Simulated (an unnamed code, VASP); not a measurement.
One calculation of Be, two programs

```
CELL_PARAMETERS angstrom
-1.53924 1.26201 1.12618
1.26201 -1.53924 1.12618
2.78580 2.78580 -1.63393
ATOMIC_POSITIONS crystal
Be 0.95839 0.04161 0.00000
Be 0.79161 0.20839 0.50000
```

Alike in both runs: task single point; functional LDA; k mesh 30 × 30 × 15; occupations fermi-dirac, width 0.1 eV; no spin polarisation.

|  | VASP | unnamed code |
| --- | --- | --- |
| version | VASP 6.6.1 | unnamed code |
| potentials or method | VASP PAW LDA potentials, release 64 (Be), cutoff 520 eV | plane waves (420 eV) with PAW, scalar-relativistic |
| valence electrons in the cell | 4 | 4 |

VASP gave:

| Item | Value |
| --- | --- |
| pressure (GPa) | -8.6 |
| traceless stress, the component that is largest in VASP (GPa) | -0.33 |

Problem. Estimate the unnamed code's values.

Solution. Pressure (GPa): -8.9; traceless stress, the component that is largest in VASP (GPa): -0.34.

LDA's correlation is that of Perdew and Zunger in VASP and of Perdew and Wang (1992) in the unnamed code.
